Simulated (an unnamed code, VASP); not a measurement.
## Two plane-wave programs on Hg

```
CELL_PARAMETERS angstrom
1.74796 -4.90030 0.00000
1.74796 4.90030 0.00000
0.00000 0.00000 3.82139
ATOMIC_POSITIONS crystal
Hg 0.86700 0.13300 0.25000
Hg 0.13300 0.86700 0.75000
```

Alike in both runs: task single point; functional PBE; k mesh 6 × 6 × 6; occupations gaussian, width 0.1 eV; no spin polarisation.

|  | VASP | unnamed code |
| --- | --- | --- |
| version | VASP 6.6.1 | unnamed code |
| potentials or method | VASP PAW PBE potentials, release 64 (Hg) | scalar-relativistic, plane waves, PAW |
| plane-wave cutoff (eV) | 520 | 420 |
| valence electrons in the cell | 24 | 40 |

|  | VASP | unnamed code | unnamed code less VASP |
| --- | --- | --- | --- |
| gap on the k mesh at the Fermi level (eV) | none | none | - |
| pressure (GPa) | -0.2 | -0.3 | -0.07 |
| traceless stress, the component that is largest in VASP (GPa) | -0.46 | -0.44 | +0.018 |
| rms of the force components (eV/Å) | 0.039 | 0.036 | -0.0032 |

Atom by atom the forces differ by 0.003 eV/Å (rms over components). A gap of «none» marks a metal or a gap that the smearing closes. The functional is the same, so the differences come from potentials, cutoffs and numerics. VASP's potentials hold 24 valence electrons a cell and the unnamed code's 40, so a difference there can come from the potentials and not from the codes.

Neither program's run includes spin-orbit coupling.
